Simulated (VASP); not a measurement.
# Li16ScNb15HO48 (a cell with a defect) in VASP: single point with PBE

Aim: the single point of Li16ScNb15HO48 (a cell with a defect) with PBE.

Everything below comes from runs of VASP 6.6.1. Logs are shortened: lines on timing, memory, paths and dates and some standing lists are left out, and cuts for length are marked.

## 1. The cell of the first run

The cell holds a defect, 81 atoms: a = 10.989 Å, b = 10.989 Å, c = 10.989 Å, α = 55.87°, β = 55.87°, γ = 55.87°.

## 2. Single point, PBE

INCAR

```
  PREC = Accurate
  ENCUT = 650
  EDIFF = 1E-6
  ISMEAR = 0
  SIGMA = 0.01
  LREAL = Auto
  LASPH = True
  NELM = 120
  ALGO = Normal
  ISIF = 2
  LWAVE = False
  LCHARG = True
  GGA = PE
  LELF = True
  LVHAR = True
  NBANDS = 318
  NELECT = 544.0
  ISYM = 0
  GGA_COMPAT = False
```

KPOINTS

```
regular mesh
0
Gamma
  1 1 1
```

POSCAR

```
Li16ScNb15HO48
1.0
    5.1480000000      2.9721991900      9.2420000000
   -5.1480000000      2.9721991900      9.2420000000
    0.0000000000     -5.9443983700      9.2420000000
H O Li Nb Sc
1 48 16 15 1
Direct
    0.7760523941      0.9858387352      0.2507527248
    0.8506059561      0.0375143218      0.2034844629
    0.5513357204      0.1827463759      0.3642353608
    0.6830627908      0.8590206197      0.5547670148
    0.8035831816      0.1110639721      0.4346745213
    0.6220853389      0.9349634547      0.2983440273
    0.9348157579      0.7948851596      0.1115639001
    0.0525347853      0.6823110812      0.3641191984
    0.1094778374      0.9342552360      0.3048367753
    0.6832616507      0.3530851300      0.0547223599
    0.1951113485      0.8454601330      0.0595248857
    0.7996441000      0.1123208866      0.9302739516
    0.9325408583      0.2977284809      0.1099142296
    0.9322063450      0.8036069768      0.6105489449
    0.8036328963      0.6071244046      0.4341087782
    0.0604690304      0.1917096675      0.8486149218
    0.6126003400      0.4323950181      0.3013539375
    0.8594700990      0.5528337443      0.6843904597
    0.4297222755      0.3056665029      0.1070290981
    0.3634047444      0.0493692965      0.6865171809
    0.4354665200      0.8030925197      0.6057435276
    0.3057633432      0.1097397712      0.4320142577
    0.6108398483      0.9326416755      0.8038360094
    0.6840164365      0.8597430845      0.0535991167
    0.1147235984      0.9342128213      0.7934109784
    0.4272326956      0.3059571834      0.6082818690
    0.0538755901      0.1829344755      0.3612406342
    0.3040316870      0.1098795809      0.9359806554
    0.8604536567      0.0519472463      0.6842538763
    0.5544669383      0.6818166323      0.8615804373
    0.5534207991      0.6809971056      0.3615637341
    0.1109620639      0.4344063069      0.3020589889
    0.3063981799      0.6086330636      0.4285222140
    0.3649607972      0.5463200911      0.1859254809
    0.8578487915      0.5498859732      0.1842223442
    0.3616530163      0.0524450043      0.1849266933
    0.6773113810      0.3580375408      0.5554217285
    0.4375526551      0.8033046781      0.1101785201
    0.6093050702      0.4343088209      0.8026567990
    0.1829371385      0.8575500051      0.5534332006
    0.8027006625      0.6091892764      0.9343150011
    0.1092811079      0.4378284897      0.8037402560
    0.1834710407      0.3601372724      0.5504843580
    0.5518769440      0.1831181679      0.8606680484
    0.3052554032      0.6102439837      0.9321339209
    0.1803925642      0.3579489042      0.0560249091
    0.9323216103      0.3042710176      0.6066062829
    0.0523750732      0.6830122808      0.8644275496
    0.3565403315      0.5538016068      0.6849159488
    0.9005345422      0.8859331434      0.4026294774
    0.6325486669      0.1523552716      0.1248307403
    0.1402216993      0.1425593263      0.1432886415
    0.6336977309      0.1483962591      0.6412608355
    0.1428494457      0.6468128681      0.1399844244
    0.6426532941      0.6407015767      0.6404879372
    0.8917613959      0.3852559880      0.8922308852
    0.3869493913      0.3939694779      0.3988691278
    0.8908815493      0.8941515101      0.8938325560
    0.3908366321      0.8881965805      0.3927534978
    0.1437015974      0.6422931420      0.6342328325
    0.3906284497      0.8890976284      0.8960342846
    0.8849021906      0.3914634730      0.3958715044
    0.6415901258      0.6413627634      0.1450179947
    0.1375192139      0.1472655096      0.6442575089
    0.3905998640      0.3913505987      0.8928739749
    0.7484991968      0.2508835301      0.2537542352
    0.4986619540      0.0013838385      0.5051117177
    0.7542750140      0.7470807180      0.2505456627
    0.0002084125      0.0013940193      0.5032667039
    0.2500183525      0.7594806620      0.2403134272
    0.7497139738      0.7509249209      0.7529667782
    0.0012253087      0.5013844375      0.5020553019
    0.5005941106      0.5006045378      0.0029554803
    0.7498564421      0.2528908540      0.7499301663
    0.2483305031      0.2523696991      0.2530713122
    0.0010188408      0.5019918262     -0.0005705585
    0.2408899633      0.2497430356      0.7604044148
    0.4928768551      0.5017301715      0.5029418942
    0.5012674063      0.0008691577      0.0030146217
    0.2530264870      0.7506836395      0.7499736178
    0.0089442136     -0.0038887458     -0.0106128285
```

Potentials or basis: VASP PAW PBE potentials, release 64 (H, O, Li_sv, Nb_sv, Sc_sv).

On the command line:

```bash
$ cat potpaw_PBE.64/H/POTCAR potpaw_PBE.64/O/POTCAR potpaw_PBE.64/Li_sv/POTCAR potpaw_PBE.64/Nb_sv/POTCAR potpaw_PBE.64/Sc_sv/POTCAR > POTCAR
$ mpirun -np 1 vasp_gam > vasp.out
```

OUTCAR:

```text
PREC = Accurate
   ENCUT = 650
   EDIFF = 1E-6
   ISMEAR = 0
   LREAL = Auto
   LASPH = True
   NELM = 120
   ISIF = 2
   GGA = PE
   NELECT = 544.0
   ISYM = 0

 ion  position               nearest neighbor table
   1  0.776  0.986  0.251-   2 0.99
   2  0.851  0.038  0.203-   1 0.99  50 2.02  81 2.12  66 2.21
   3  0.551  0.183  0.364-  67 1.88  57 2.08  66 2.14
   4  0.683  0.859  0.555-  67 1.89  50 2.09  71 2.15  55 2.24
   5  0.804  0.111  0.435-  66 1.89  53 2.06  69 2.14  50 2.23
   6  0.622  0.935  0.298-  68 1.91  51 2.08  67 2.20
   7  0.935  0.795  0.112-  68 1.85  54 2.01  81 2.20  58 2.22
   8  0.053  0.682  0.364-  72 1.87  50 2.01  70 2.18  54 2.26
   9  0.109  0.934  0.305-  70 1.88  52 2.03  69 2.15  50 2.16
  10  0.683  0.353  0.055-  73 1.89  56 2.04  66 2.16  51 2.18
  11  0.195  0.845  0.060-  70 1.95  61 1.98  81 2.01  54 2.13
  12  0.800  0.112  0.930-  74 1.86  51 1.97  81 2.19  58 2.20
  13  0.933  0.298  0.110-  66 1.88  52 2.03  76 2.21  56 2.23
  14  0.932  0.804  0.611-  71 1.89  60 2.04  50 2.09  69 2.15
  15  0.804  0.607  0.434-  68 1.88  55 2.03  72 2.15  62 2.22
  16  0.060  0.192  0.849-  77 1.96  56 1.98  81 2.00  64 2.15
  17  0.613  0.432  0.301-  66 1.85  63 2.03  78 2.17  57 2.27
  18  0.859  0.553  0.684-  72 1.88  56 2.05  71 2.15  55 2.24
[... 20 lines left out ...]
  39  0.609  0.434  0.803-  74 1.88  55 2.03  73 2.16  65 2.25
  40  0.183  0.858  0.553-  69 1.88  59 2.03  80 2.15  60 2.22
  41  0.803  0.609  0.934-  71 1.88  63 2.06  76 2.14
  42  0.109  0.438  0.804-  77 1.89  60 2.03  76 2.10
  43  0.183  0.360  0.550-  72 1.87  57 1.99  77 2.20  64 2.20
  44  0.552  0.183  0.861-  79 1.88  65 2.04  74 2.16  53 2.23
  45  0.305  0.610  0.932-  80 1.88  54 2.05  73 2.14  65 2.24
  46  0.180  0.358  0.056-  76 1.88  65 2.06  75 2.15  52 2.21
  47  0.932  0.304  0.607-  74 1.88  64 2.03  72 2.16  62 2.20
  48  0.052  0.683  0.864-  76 1.87  58 2.05  80 2.16
  49  0.357  0.554  0.685-  78 1.88  65 2.04  80 2.13  60 2.24
  50  0.901  0.886  0.403-   8 2.01   2 2.02   4 2.09  14 2.09   9 2.16   5 2.23
  51  0.633  0.152  0.125-  19 1.94  12 1.97   6 2.08  10 2.18
  52  0.140  0.143  0.143-  13 2.03   9 2.03  28 2.04  46 2.21  27 2.24  36 2.27
  53  0.634  0.148  0.641-  26 2.02   5 2.06  23 2.07  37 2.17  44 2.23
  54  0.143  0.647  0.140-   7 2.01  45 2.05  32 2.07  11 2.13   8 2.26  34 2.27  81 2.98
  55  0.643  0.641  0.640-  15 2.03  39 2.03  21 2.04  18 2.24   4 2.24  30 2.27
  56  0.892  0.385  0.892-  16 1.98  10 2.04  18 2.05  13 2.23
  57  0.387  0.394  0.399-  43 1.99  34 2.03   3 2.08  26 2.14  33 2.16  17 2.27
  58  0.891  0.894  0.894-  24 2.03  29 2.04  48 2.05  12 2.20   7 2.22  25 2.26  81 2.92
  59  0.391  0.888  0.393-  31 2.03  40 2.03  36 2.03  21 2.22  22 2.27
  60  0.144  0.642  0.634-  33 2.03  42 2.03  14 2.04  40 2.22  49 2.24
  61  0.391  0.889  0.896-  11 1.98  20 2.03  30 2.04  38 2.24  23 2.26  28 2.26
  62  0.885  0.391  0.396-  37 2.04  35 2.04  27 2.06  47 2.20  15 2.22
  63  0.642  0.641  0.145-  38 2.02  17 2.03  41 2.06  35 2.20  31 2.21  24 2.24
  64  0.138  0.147  0.644-  47 2.03  25 2.03  22 2.10  16 2.15  43 2.20  81 2.95
  65  0.391  0.391  0.893-  44 2.04  49 2.04  46 2.06  19 2.19  45 2.24  39 2.25
  66  0.748  0.251  0.254-  17 1.85  13 1.88   5 1.89   3 2.14  10 2.16   2 2.21
  67  0.499  0.001  0.505-  20 1.85   3 1.88   4 1.89  22 2.14  21 2.14   6 2.20
  68  0.754  0.747  0.251-   7 1.85  15 1.88   6 1.91  35 2.14  24 2.15  31 2.16
[... 10 lines left out ...]
  79  0.501  0.001  0.003-  36 1.88  44 1.88  24 1.88  38 2.12  28 2.14  23 2.16
  80  0.253  0.751  0.750-  25 1.85  45 1.88  21 1.89  49 2.13  40 2.15  48 2.16
  81  0.009  0.996  0.989-  16 2.00  11 2.01  25 2.10   2 2.12  12 2.19   7 2.20  58 2.92  64 2.95
                            54 2.98

IMPORTANT INFORMATION: All symmetrisations will be switched off!
NOSYMM: (Re-)initialisation of all symmetry stuff for point group C_1.

----------------------------------------------------------------------------------------

                                     Primitive cell

  volume of cell :     848.4645

  direct lattice vectors                    reciprocal lattice vectors
     5.148000000  2.972199190  9.242000000     0.097125097  0.056075201  0.036067229
    -5.148000000  2.972199190  9.242000000    -0.097125097  0.056075201  0.036067229
     0.000000000 -5.944398370  9.242000000     0.000000000 -0.112150402  0.036067229

  length of vectors
    10.988650328 10.988650328 10.988650326     0.117807290  0.117807290  0.117807290
[... 203 lines left out ...]
   NGX,Y,Z   is equivalent  to a cutoff of  14.52, 14.52, 14.52 a.u.
   NGXF,Y,Z  is equivalent  to a cutoff of  29.05, 29.05, 29.05 a.u.
 SYSTEM =  unknown system
   PREC   = accura    normal or accurate (medium, high low for compatibility)
   ISTART =      0    job   : 0-new  1-cont  2-samecut
   ICHARG =      2    charge: 1-file 2-atom 10-const
   ISPIN  =      1    spin polarized calculation?
   LNONCOLLINEAR =      F non collinear calculations
   LSORBIT =      F    spin-orbit coupling
   LASPH  =      T    aspherical Exc in radial PAW
   ENCUT  =  650.0 eV  47.77 Ry    6.91 a.u.  22.84 22.84 22.84*2*pi/ulx,y,z
   NELM   =    120;   NELMIN=  2; NELMDL= -5     # of ELM steps
   EDIFF  = 0.1E-05   stopping-criterion for ELM
   LREAL  =      T    real-space projection
   EDIFFG = 0.1E-04   stopping-criterion for IOM
   NSW    =      0    number of steps for IOM
   IBRION =     -1    ionic relax: 0-MD 1-quasi-New 2-CG
   NFREE  =      0    steps in history (QN), initial steepest desc. (CG)
   ISIF   =      2    stress and relaxation
   ISYM   =      0    0-nonsym 1-usesym 2-fastsym
   POTIM  = 0.5000    time-step for ionic-motion
   TEBEG  =    0.0;   TEEND  =   0.0 temperature during run
   PSTRESS=    0.0 pullay stress
   NELECT =     544.0000    total number of electrons
   NUPDOWN=      -1.0000    fix difference up-down
   EMIN   =  10.00;   EMAX   =-10.00  energy-range for DOS
   EFERMI =   0.00;   METHOD = LEGACY
   ISMEAR =     0;   SIGMA  =   0.01  broadening in eV -4-tet -1-fermi 0-gaus
   EFERMI_NEDOS =   21; number of points for ismear=-14 and -15
   IALGO  =     38    algorithm
   IMIX   =      4    mixing-type and parameters
     AMIX     =   0.40;   BMIX     =  1.00
     AMIX_MAG =   1.60;   BMIX_MAG =  1.00
  volume/ion in A,a.u.               =      10.47        70.69
  Fermi-wavevector in a.u.,A,eV,Ry     =   1.411659  2.667649 27.113447  1.992782
  Thomas-Fermi vector in A             =   2.533488
   LORBIT       =      0    0 simple, 1 ext, 2 COOP (PROOUT), +10 PAW based schemes
   GGA     = PE    functional components
   LHFCALC =     F    Hartree Fock is set to
   AEXX    =    0.0000 exact exchange contribution
   IVDW    =     0    specifies the selected vdW correction
   LEPSILON=     F    determine dielectric tensor
   LRPA    =     F    only Hartree local field effects (RPA)
 non-spin polarized calculation
 Gauss-broadening in eV      SIGMA  =   0.01
  energy-cutoff  :      650.00
  volume of cell :      848.46
 maximum number of plane-waves:     15986
 NGX is ok and might be reduce to    90
   NGX = 45   NGY = 45   NGZ = 45

 number of electron     544.0000009 magnetization

 Free energy of the ion-electron system (eV)
  ---------------------------------------------------
  ext. energy  EPLUGINS =         0.00000000
  ---------------------------------------------------
  free energy    TOTEN  =      -634.74665699 eV

  energy without entropy =     -634.74665699  energy(sigma->0) =     -634.74665699

 E-fermi :   3.6317     XC(G=0): -10.8223

 val. band max:        3.5433974303   @ k =   0.0000   0.0000   0.0000
 cond. band min:       7.0721441986   @ k =   0.0000   0.0000   0.0000
 fundamental gap:      3.5287467683
 Fermi energy:         3.6317426975

 k-point     1 :       0.0000    0.0000    0.0000
  band No.  band energies     occupation
      1     -50.8366      2.00000
      2     -50.8294      2.00000
      3     -50.8074      2.00000
      4     -50.8030      2.00000
      5     -50.7675      2.00000
      6     -50.7627      2.00000
[... 276 lines left out ...]
    283       7.5031      0.00000
    284       7.5541      0.00000
 [bands above 284 left out]

------------------------ aborting loop because EDIFF is reached ----------------------------------------

  FORCE on cell =-STRESS in cart. coord.  units (eV):
  Direction    XX          YY          ZZ          XY          YZ          ZX
  --------------------------------------------------------------------------------------
  -------------------------------------------------------------------------------------
  Total       25.3374259     23.0501796     29.8702376      2.9917441     -2.2135297     -2.3159301
  in kB       47.8453142     43.5262480     56.4047392      5.6493874     -4.1798651     -4.3732305
  external PRESSURE =      49.2587671 kB  Pullay stress =       0.0000000 kB

 VOLUME and BASIS-vectors are now :
 -----------------------------------------------------------------------------
  energy-cutoff  :      650.00
  volume of cell :      848.46
      direct lattice vectors                 reciprocal lattice vectors
     5.148000000  2.972199190  9.242000000     0.097125097  0.056075201  0.036067229
    -5.148000000  2.972199190  9.242000000    -0.097125097  0.056075201  0.036067229
     0.000000000 -5.944398370  9.242000000     0.000000000 -0.112150402  0.036067229

 POSITION                                       TOTAL-FORCE (eV/Angst)
 -----------------------------------------------------------------------------------
     -1.07998      3.74612     18.60085        -0.013373     -0.068841     -0.072040
      4.18580      1.43008     10.08861        -0.024520      0.025203      0.092891
      1.89750      0.01668     10.15065         0.009706     -0.007525      0.004017
     -0.90583      1.28562     19.37909        -0.008254     -0.004027      0.005873
      3.56509      0.13464     12.47043         0.002879      0.008537      0.007263
     -1.61070      2.85438     17.14754         0.008674     -0.000654      0.005202
[... 73 lines left out ...]
     -2.56194     -1.47492     16.20755         0.006277      0.003610     -0.019439
     -5.08194     -2.89409     18.43264        -0.029313     -0.028289     -0.006872
 -----------------------------------------------------------------------------------
    total drift:                                0.003172      0.005310      0.020660

  FREE ENERGIE OF THE ION-ELECTRON SYSTEM (eV)
  ---------------------------------------------------
  free  energy   TOTEN  =      -634.7466569911 eV

  energy  without entropy=     -634.7466569911  energy(sigma->0) =     -634.74665699
```

Run time: 36 min. Hardware: 1 thread of Intel Xeon 8259CL, shared host; peak memory 1.7 GiB.

What came out:

| Property | Result |
| --- | --- |
| Free energy | -634.7467 eV |
| Largest force | 0.101 eV/Å |

Forces in eV/Å, atoms in the order of the input:
```
H   -0.013 -0.069 -0.072
O   -0.025  0.025  0.093
O    0.010 -0.008  0.004
O   -0.008 -0.004  0.006
O    0.003  0.009  0.007
O    0.009 -0.001  0.005
O    0.009 -0.032 -0.024
O    0.011 -0.001  0.005
O    0.010 -0.006  0.004
O   -0.011 -0.007  0.008
O    0.075 -0.023  0.047
O   -0.029  0.011 -0.026
O   -0.011 -0.002  0.007
O   -0.010 -0.007  0.003
O    0.000  0.011  0.002
O   -0.020  0.077  0.047
O    0.006 -0.010  0.008
O   -0.004  0.011  0.006
O   -0.017 -0.002  0.006
O   -0.006  0.010  0.009
O   -0.009 -0.003  0.006
O    0.003  0.008  0.011
O    0.005 -0.008  0.007
O   -0.009 -0.006  0.002
O    0.031  0.034 -0.038
O   -0.010 -0.003  0.002
O    0.011 -0.004  0.004
O    0.001  0.011  0.006
O   -0.005  0.006  0.007
O    0.008 -0.002  0.007
O    0.010 -0.006  0.000
O    0.003 -0.008  0.009
O    0.004  0.012  0.003
O   -0.007  0.007  0.007
O   -0.004  0.011  0.007
O   -0.003  0.008  0.007
O   -0.004 -0.008  0.006
O   -0.013 -0.001  0.003
O    0.007 -0.008  0.007
O   -0.005 -0.006  0.005
O    0.000  0.012  0.007
O    0.013 -0.009  0.003
O   -0.005 -0.010  0.006
O    0.011 -0.003  0.006
O    0.000  0.008  0.008
O   -0.007 -0.009  0.007
O   -0.008  0.001  0.007
O    0.006 -0.001  0.006
O   -0.003  0.011  0.001
Li  -0.002  0.002  0.006
Li   0.006 -0.001  0.005
Li  -0.001  0.000  0.003
Li   0.003 -0.001  0.004
Li   0.002  0.001  0.002
Li   0.005  0.002  0.003
Li  -0.005 -0.001  0.004
Li   0.000  0.001  0.005
Li   0.000 -0.001  0.004
Li   0.001  0.000  0.002
Li   0.002 -0.001  0.006
Li   0.003  0.003  0.004
Li   0.000  0.000  0.003
Li   0.000  0.000  0.004
Li   0.000  0.001  0.002
Li  -0.001 -0.003  0.004
Nb   0.014  0.006 -0.029
Nb  -0.002  0.003 -0.020
Nb  -0.003 -0.008 -0.015
Nb  -0.001  0.008 -0.024
Nb  -0.002 -0.012 -0.015
Nb   0.005 -0.004 -0.019
Nb  -0.002  0.000 -0.021
Nb   0.006  0.002 -0.024
Nb  -0.006  0.002 -0.025
Nb   0.003  0.004 -0.023
Nb   0.000 -0.004 -0.025
Nb   0.000  0.000 -0.011
Nb  -0.005  0.006 -0.022
Nb   0.000  0.002 -0.023
Nb   0.006  0.004 -0.019
Sc  -0.029 -0.028 -0.007
```

Levels at points of the mesh, in eV from the Fermi level:
| k point | band 268 | band 269 | band 270 | band 271 | band 272 | band 273 | band 274 | band 275 | band 276 | band 277 |
| --- | --- | --- | --- | --- | --- | --- | --- | --- | --- | --- |
| (0.00, 0.00, 0.00) | -0.25 | -0.22 | -0.21 | -0.10 | -0.09 | 3.44 | 3.54 | 3.58 | 3.59 | 3.61 |

Caveat: the k points lie up to 0.74 Å⁻¹ apart; the cell carries a net charge on a neutralising background, which shifts energy and pressure; the cell is charged against a uniform background, so pressure and absolute levels hang on convention.
